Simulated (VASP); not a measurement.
# Ir (P6_3/mmc) in VASP: settings compared

The runs below take Ir through single point, with PBE, PBE0.

All numbers are computed with VASP 6.6.1; they aren't measurements. Logs are shortened: lines on timing, memory, paths and dates and some standing lists are left out, and cuts for length are marked.

### Step 1. The cell of the first run

Symmetry: P6_3/mmc, No. 194, hexagonal system. The conventional cell has a = 2.698 Å, b = 2.698 Å, c = 4.641 Å, α = 90.00°, β = 90.00°, γ = 120.00°. Ir (site symmetry -6m2) has 12 Ir at 2.70 to 2.79 Å within 3.6 Å.

This isn't the form of Ir at room conditions, which is fcc.

### Step 2. Single point, PBE

Input file INCAR:

```
SYSTEM = Ir
  ALGO = Normal
  EDIFF = 1E-6
  ENCUT = 500
  GGA = PE
  GGA_COMPAT = .False.
  ISIF = 2
  ISMEAR = -1
  LASPH = .True.
  LCHARG = .True.
  LELF = .True.
  LREAL = .False.
  LVHAR = .True.
  LWAVE = .False.
  NBANDS = 16
  NELM = 120
  PREC = Accurate
  SIGMA = 0.05
```

Input file KPOINTS:

```
k-points
0
Gamma
  11 11 6
  0 0 0
```

Input file POSCAR:

```
Ir
1.0
    2.6979479950      0.0000000000      0.0000000000
   -1.3489739975      2.3364915017      0.0000000000
    0.0000000000      0.0000000000      4.6407816000
Ir
2
Direct
    0.3333333333      0.6666666667      0.2500000000
    0.6666666667      0.3333333333      0.7500000000
```

Potentials or basis: VASP PAW PBE potentials, release 64 (Ir).

The run is started by

```bash
cat potpaw_PBE.64/Ir/POTCAR > POTCAR
mpirun -np 1 vasp_std > vasp.out
```

OUTCAR:

```text
SYSTEM = Ir
   EDIFF = 1E-6
   ENCUT = 500
   GGA = PE
   ISIF = 2
   ISMEAR = -1
   LASPH = .True.
   LREAL = .False.
   NELM = 120
   PREC = Accurate

 ion  position               nearest neighbor table
   1  0.333  0.667  0.250-   2 2.79   2 2.79   2 2.79   2 2.79   2 2.79   2 2.79
   2  0.667  0.333  0.750-   1 2.79   1 2.79   1 2.79   1 2.79   1 2.79   1 2.79

  LATTYP: Found a hexagonal cell.
 ALAT       =     2.6979479950
 C/A-ratio  =     1.7201152908

  Lattice vectors:

 A1 = (   2.6979479950,   0.0000000000,   0.0000000000)
 A2 = (  -1.3489739975,   2.3364915017,   0.0000000000)
 A3 = (   0.0000000000,   0.0000000000,   4.6407816000)

Analysis of symmetry for initial positions (statically):
=====================================================================
 Subroutine PRICEL returns:
 Original cell was already a primitive cell.

 Routine SETGRP: Setting up the symmetry group for a
 hexagonal supercell.

 Subroutine GETGRP returns: Found 24 space group operations
 (whereof 12 operations were pure point group operations)
 out of a pool of 24 trial point group operations.

The static configuration has the point symmetry D_3d.
 The point group associated with its full space group is D_6h.

Analysis of symmetry for dynamics (positions and initial velocities):
=====================================================================
 Subroutine PRICEL returns:
 Original cell was already a primitive cell.

 Routine SETGRP: Setting up the symmetry group for a
 hexagonal supercell.

 Subroutine GETGRP returns: Found 24 space group operations
 (whereof 12 operations were pure point group operations)
 out of a pool of 24 trial point group operations.

The dynamic configuration has the point symmetry D_3d.
 The point group associated with its full space group is D_6h.

 Subroutine INISYM returns: Found 24 space group operations
 (whereof 12 operations are pure point group operations),
 and found     1 'primitive' translations

----------------------------------------------------------------------------------------

                                     Primitive cell

  volume of cell :      29.2542

  direct lattice vectors                    reciprocal lattice vectors
     2.697947995  0.000000000  0.000000000     0.370652067  0.213996070  0.000000000
    -1.348973997  2.336491502  0.000000000     0.000000000  0.427992141  0.000000000
     0.000000000  0.000000000  4.640781600     0.000000000  0.000000000  0.215480944

  length of vectors
     2.697947995  2.697947995  4.640781600     0.427992141  0.427992141  0.215480944

  position of ions in fractional coordinates (direct lattice)
     0.333333333  0.666666667  0.250000000
     0.666666667  0.333333333  0.750000000

  ion indices of the primitive-cell ions
   primitive index   ion index
                 1           1
                 2           2

----------------------------------------------------------------------------------------

 KPOINTS: k-points

Automatic generation of k-mesh.
 Grid dimensions read from file:
 generate k-points for:   11   11    6

 Generating k-lattice:

  Cartesian coordinates                     Fractional coordinates (reciprocal lattice)
     0.033695642  0.019454188  0.000000000     0.090909091  0.000000000  0.000000000
     0.000000000  0.038908376  0.000000000     0.000000000  0.090909091  0.000000000
     0.000000000  0.000000000  0.035913491     0.000000000  0.000000000  0.166666667

  Length of vectors
     0.038908376  0.038908376  0.035913491

  Shift w.r.t. Gamma in fractional coordinates (k-lattice)
     0.000000000  0.000000000  0.000000000

 Subroutine IBZKPT returns following result:
 ===========================================

 Found     64 irreducible k-points:

 Following reciprocal coordinates:
            Coordinates               Weight
  0.000000  0.000000  0.000000      1.000000
  0.090909  0.000000  0.000000      6.000000
  0.181818  0.000000  0.000000      6.000000
  0.272727  0.000000  0.000000      6.000000
  0.363636  0.000000  0.000000      6.000000
  0.454545  0.000000  0.000000      6.000000
[... 16 lines left out ...]
  0.090909  0.090909  0.166667     12.000000
  0.181818  0.090909  0.166667     24.000000
 [... further k-points ...]
   k-points           NKPTS =     64   k-points in BZ     NKDIM =     64   number of bands    NBANDS=     16
   number of dos      NEDOS =    301   number of ions     NIONS =      2
   total plane-waves  NPLWV =  14400
   dimension x,y,z NGX =    20 NGY =   20 NGZ =   36
   dimension x,y,z NGXF=    40 NGYF=   40 NGZF=   72
   ions per type =               2
   NGX,Y,Z   is equivalent  to a cutoff of  12.32, 12.32, 12.90 a.u.
   NGXF,Y,Z  is equivalent  to a cutoff of  24.65, 24.65, 25.79 a.u.
 SYSTEM =  Ir
   PREC   = accura    normal or accurate (medium, high low for compatibility)
   ISTART =      0    job   : 0-new  1-cont  2-samecut
   ICHARG =      2    charge: 1-file 2-atom 10-const
   ISPIN  =      1    spin polarized calculation?
   LNONCOLLINEAR =      F non collinear calculations
   LSORBIT =      F    spin-orbit coupling
   LASPH  =      T    aspherical Exc in radial PAW
   ENCUT  =  500.0 eV  36.75 Ry    6.06 a.u.   4.92  4.92  8.46*2*pi/ulx,y,z
   NELM   =    120;   NELMIN=  2; NELMDL= -5     # of ELM steps
   EDIFF  = 0.1E-05   stopping-criterion for ELM
   LREAL  =      F    real-space projection
   EDIFFG = 0.1E-04   stopping-criterion for IOM
   NSW    =      0    number of steps for IOM
   IBRION =     -1    ionic relax: 0-MD 1-quasi-New 2-CG
   NFREE  =      0    steps in history (QN), initial steepest desc. (CG)
   ISIF   =      2    stress and relaxation
   ISYM   =      2    0-nonsym 1-usesym 2-fastsym
   POTIM  = 0.5000    time-step for ionic-motion
   TEBEG  =    0.0;   TEEND  =   0.0 temperature during run
   PSTRESS=    0.0 pullay stress
   NELECT =      18.0000    total number of electrons
   NUPDOWN=      -1.0000    fix difference up-down
   EMIN   =  10.00;   EMAX   =-10.00  energy-range for DOS
   EFERMI =   0.00;   METHOD = LEGACY
   ISMEAR =    -1;   SIGMA  =   0.05  broadening in eV -4-tet -1-fermi 0-gaus
   EFERMI_NEDOS =   21; number of points for ismear=-14 and -15
   IALGO  =     38    algorithm
   IMIX   =      4    mixing-type and parameters
     AMIX     =   0.40;   BMIX     =  1.00
     AMIX_MAG =   1.60;   BMIX_MAG =  1.00
  volume/ion in A,a.u.               =      14.63        98.71
  Fermi-wavevector in a.u.,A,eV,Ry     =   1.392417  2.631287 26.379323  1.938826
  Thomas-Fermi vector in A             =   2.516162
   LORBIT       =      0    0 simple, 1 ext, 2 COOP (PROOUT), +10 PAW based schemes
   GGA     = PE    functional components
   LHFCALC =     F    Hartree Fock is set to
   AEXX    =    0.0000 exact exchange contribution
   IVDW    =     0    specifies the selected vdW correction
   LEPSILON=     F    determine dielectric tensor
   LRPA    =     F    only Hartree local field effects (RPA)
 non-spin polarized calculation
  energy-cutoff  :      500.00
  volume of cell :       29.25
 maximum number of plane-waves:       760
 NGX is ok and might be reduce to    20

 number of electron      18.0000000 magnetization

 Free energy of the ion-electron system (eV)
  ---------------------------------------------------
  ext. energy  EPLUGINS =         0.00000000
  ---------------------------------------------------
  free energy    TOTEN  =       -17.46526108 eV

  energy without entropy =      -17.44272704  energy(sigma->0) =      -17.45399406

 E-fermi :   9.8578     XC(G=0): -13.7870

 val. band max:        9.8472670191   @ k =   0.2727   0.2727   0.0000
 cond. band min:       9.8744308456   @ k =   0.3636   0.1818   0.3333
 fundamental gap:      0.0271638265
 Fermi energy:         9.8578169819

 k-point     1 :       0.0000    0.0000    0.0000
  band No.  band energies     occupation
      1      -0.9261      2.00000
      2       1.9394      2.00000
      3       5.6466      2.00000
      4       6.2996      2.00000
      5       6.2996      2.00000
      6       6.7967      2.00000
[... 8 lines left out ...]
     15      25.4964      0.00000
     16      27.1821      0.00000

 k-point     2 :       0.0909    0.0000    0.0000
  band No.  band energies     occupation
      1      -0.5982      2.00000
      2       2.2485      2.00000
      3       5.5770      2.00000
      4       6.3029      2.00000
      5       6.5776      2.00000
      6       6.6205      2.00000
[... 8 lines left out ...]
     15      25.9921      0.00000
     16      27.7050      0.00000

 k-point     3 :       0.1818    0.0000    0.0000
  band No.  band energies     occupation
      1       0.3066      2.00000
      2       2.9820      2.00000
      3       5.2711      2.00000
      4       5.8985      2.00000
      5       6.0531      2.00000
      6       6.9031      2.00000
[... 8 lines left out ...]
     15      26.7416      0.00000
     16      28.0400      0.00000

 k-point     4 :       0.2727    0.0000    0.0000
  band No.  band energies     occupation
      1       1.4978      2.00000
      2       3.3020      2.00000
      3       4.6761      2.00000
      4       5.4442      2.00000
      5       5.8219      2.00000
      6       6.9819      2.00000
[... 8 lines left out ...]
     15      25.4355      0.00000
     16      25.8587      0.00000

 k-point     5 :       0.3636    0.0000    0.0000
  band No.  band energies     occupation
      1       2.3801      2.00000
      2       2.9853      2.00000
      3       3.8223      2.00000
      4       5.8002      2.00000
      5       6.5171      2.00000
      6       6.5952      2.00000
[... 8 lines left out ...]
     15      23.6946      0.00000
     16      24.1815      0.00000

 k-point     6 :       0.4545    0.0000    0.0000
  band No.  band energies     occupation
      1       2.6122      2.00000
      2       2.7554      2.00000
      3       3.3841      2.00000
      4       6.2606      2.00000
      5       6.4969      2.00000
      6       6.5431      2.00000
[... 8 lines left out ...]
     15      21.4948      0.00000
     16      22.2637      0.00000

 k-point     7 :       0.0909    0.0909    0.0000
  band No.  band energies     occupation
      1       0.0235      2.00000
      2       2.8005      2.00000
      3       5.2968      2.00000
      4       6.2979      2.00000
      5       6.3330      2.00000
      6       6.5029      2.00000
[... 8 lines left out ...]
     15      26.8500      0.00000
     16      27.3968      0.00000

 k-point     8 :       0.1818    0.0909    0.0000
  band No.  band energies     occupation
      1       1.1173      2.00000
      2       3.5152      2.00000
      3       4.9769      2.00000
      4       5.1479      2.00000
      5       5.9081      2.00000
      6       6.7357      2.00000
[... 8 lines left out ...]
     15      25.4596      0.00000
     16      26.4443      0.00000

 k-point     9 :       0.2727    0.0909    0.0000
  band No.  band energies     occupation
      1       2.2691      2.00000
      2       3.4272      2.00000
      3       4.1936      2.00000
      4       5.3496      2.00000
      5       6.0907      2.00000
      6       6.3342      2.00000
[... 8 lines left out ...]
     15      23.4064      0.00000
     16      25.0436      0.00000
[... 172 lines left out ...]
 k-point    19 :       0.1818    0.0000    0.1667
  band No.  band energies     occupation
      1       0.5443      2.00000
      2       3.0003      2.00000
      3       5.3375      2.00000
      4       5.4257      2.00000
      5       5.9205      2.00000
      6       6.7538      2.00000
[... 8 lines left out ...]
     15      26.4687      0.00000
     16      27.5270      0.00000

 k-point    20 :       0.2727    0.0000    0.1667
  band No.  band energies     occupation
      1       1.6411      2.00000
      2       3.3643      2.00000
      3       4.5277      2.00000
      4       5.3472      2.00000
      5       5.7406      2.00000
      6       6.9669      2.00000
[... 8 lines left out ...]
     15      25.4945      0.00000
     16      26.3118      0.00000

 k-point    21 :       0.3636    0.0000    0.1667
  band No.  band energies     occupation
      1       2.3024      2.00000
      2       3.0292      2.00000
      3       4.0494      2.00000
      4       5.0507      2.00000
      5       6.5916      2.00000
      6       6.8781      2.00000
[... 8 lines left out ...]
     15      23.9156      0.00000
     16      24.2594      0.00000

 k-point    22 :       0.4545    0.0000    0.1667
  band No.  band energies     occupation
      1       2.3971      2.00000
      2       2.7190      2.00000
      3       3.8567      2.00000
      4       5.0320      2.00000
      5       6.6962      2.00000
      6       6.8881      2.00000
[... 8 lines left out ...]
     15      22.2288      0.00000
     16      22.8885      0.00000

 k-point    23 :       0.0909    0.0909    0.1667
  band No.  band energies     occupation
      1       0.2727      2.00000
      2       2.8064      2.00000
      3       5.3599      2.00000
      4       5.6835      2.00000
      5       6.0769      2.00000
      6       6.6237      2.00000
[... 8 lines left out ...]
     15      27.2607      0.00000
     16      27.4182      0.00000

 k-point    24 :       0.1818    0.0909    0.1667
  band No.  band energies     occupation
      1       1.3150      2.00000
      2       3.5766      2.00000
      3       4.7896      2.00000
      4       5.0717      2.00000
      5       5.8162      2.00000
      6       6.4890      2.00000
[... 8 lines left out ...]
     15      25.6007      0.00000
     16      26.5740      0.00000

 [... further k-points ...]

------------------------ aborting loop because EDIFF is reached ----------------------------------------

  FORCE on cell =-STRESS in cart. coord.  units (eV):
  Direction    XX          YY          ZZ          XY          YZ          ZX
  --------------------------------------------------------------------------------------
  -------------------------------------------------------------------------------------
  Total        1.2387408      1.2387408     -2.2815246      0.0000000     -0.0000000      0.0000000
  in kB       67.8425447     67.8425447   -124.9530425      0.0000000     -0.0000000      0.0000000
  external PRESSURE =       3.5773490 kB  Pullay stress =       0.0000000 kB

 VOLUME and BASIS-vectors are now :
 -----------------------------------------------------------------------------
  energy-cutoff  :      500.00
  volume of cell :       29.25
      direct lattice vectors                 reciprocal lattice vectors
     2.697947995  0.000000000  0.000000000     0.370652067  0.213996070  0.000000000
    -1.348973997  2.336491502  0.000000000     0.000000000  0.427992141  0.000000000
     0.000000000  0.000000000  4.640781600     0.000000000  0.000000000  0.215480944

 POSITION                                       TOTAL-FORCE (eV/Angst)
 -----------------------------------------------------------------------------------
     -0.00000      1.55766      1.16020        -0.000000     -0.000000      0.000000
      1.34897      0.77883      3.48059         0.000000      0.000000      0.000000
 -----------------------------------------------------------------------------------
    total drift:                               -0.000000      0.000000     -0.000000

  FREE ENERGIE OF THE ION-ELECTRON SYSTEM (eV)
  ---------------------------------------------------
  free  energy   TOTEN  =       -17.4652610836 eV

  energy  without entropy=      -17.4427270449  energy(sigma->0) =      -17.45399406
```

Run time: 36 s. Hardware: 1 thread of Intel Xeon 8259CL, shared host; peak memory 0.16 GiB.

What came out:

| Quantity | Value |
| --- | --- |
| Free energy | -17.4653 eV |
| Pressure | 0.4 GPa |
| Band gap on the k mesh | zero (bands 9 and 10 overlap by 3.22 eV) |

Levels at points of the mesh, in eV from the Fermi level:
| k point | band 6 | band 7 | band 8 | band 9 | band 10 | band 11 | band 12 | band 13 |
| --- | --- | --- | --- | --- | --- | --- | --- | --- |
| (0.00, 0.00, 0.00) | -3.06 | -3.06 | -1.70 | -1.70 | -1.18 | 0.39 | 0.39 | 6.07 |
| (0.00, 0.00, 0.50) | -3.57 | -3.57 | -3.57 | -0.33 | -0.33 | -0.33 | -0.33 | 12.90 |

Caveat: the stress differs along the axes, from -12 to 7 GPa; spin-orbit coupling is left out, which moves the levels of the heavy elements.

### Step 3. Single point, PBE0

This run uses another cell than the first one, of 15.21 Å³/atom.

Input file POSCAR:

```
Ir
1.0
    2.7875843874      0.0000000000      0.0000000000
   -1.3937921937      2.4141188946      0.0000000000
    0.0000000000      0.0000000000      4.5210110761
Ir
2
Direct
    0.3333333333      0.6666666667      0.2500000000
    0.6666666667      0.3333333333      0.7500000000
```

Input file INCAR.step1:

```
SYSTEM = Ir
PREC = Accurate
ENCUT = 420
EDIFF = 1E-5
ISMEAR = -1
SIGMA = 0.05
LREAL = .FALSE.
LASPH = .TRUE.
NELM = 120
ALGO = Normal
ISIF = 2
LWAVE = .TRUE.
LCHARG = .FALSE.
GGA = PE
NBANDS = 24
GGA_COMPAT = .FALSE.
```

Input file INCAR.step2:

```
SYSTEM = Ir
PREC = Accurate
ENCUT = 420
EDIFF = 1E-6
ISMEAR = -1
SIGMA = 0.05
LREAL = .FALSE.
LASPH = .TRUE.
NELM = 120
ALGO = Normal
ISIF = 2
LWAVE = .FALSE.
LCHARG = .FALSE.
GGA = PE
LHFCALC = .TRUE.
AEXX = 0.25
PRECFOCK = Normal
ISTART = 1
NBANDS = 24
GGA_COMPAT = .FALSE.
```

Input file KPOINTS:

```
Automatic mesh
0
G
  6 6 4
  0 0 0
```

Potentials or basis: VASP PAW PBE potentials, release 64 (Ir_sv_GW).

The run is started by

```bash
cat potpaw_PBE.64/Ir_sv_GW/POTCAR > POTCAR
cp INCAR.step1 INCAR
mpirun -np 1 vasp_std > vasp.out
cp INCAR.step2 INCAR
mpirun -np 1 vasp_std > vasp.out
```

It took 40 min on 1 thread of Intel Xeon Platinum 8488C (Sapphire Rapids), shared host; peak memory 0.14 GiB.

The run converged. Its results:

| Item | Value |
| --- | --- |
| Free energy | -19.5714 eV |
| Pressure | -27.9 GPa |
| Band gap on the k mesh | zero (bands 17 and 18 overlap by 4.36 eV) |

Stress tensor (GPa, compression positive):
```
-25.54   0.00   0.00
  0.00 -25.54   0.00
  0.00   0.00 -32.60
```

Levels at points of the mesh, in eV from the Fermi level:
```
           k point  band 15  band 16  band 17  band 18  band 19  band 20
(0.00, 0.00, 0.00)    -3.69    -2.90    -2.90    -0.92     0.96     0.96
(0.50, 0.00, 0.00)    -3.46     1.22     1.55     1.60     3.61     5.23
(0.00, 0.00, 0.50)    -4.48    -4.48    -0.67    -0.67    -0.67    -0.67
(0.50, 0.00, 0.50)    -1.09    -1.09     1.52     1.52     2.68     2.68
```

Caveat: the k points lie up to 0.43 Å⁻¹ apart, too coarse for converged energies and pressures of a metal; the PAW data sets were made with another functional, which shifts forces and pressure a little; spin-orbit coupling is left out, which moves the levels of the heavy elements.

The gap in the log of VASP goes by the Fermi energy; the results here count the filled bands.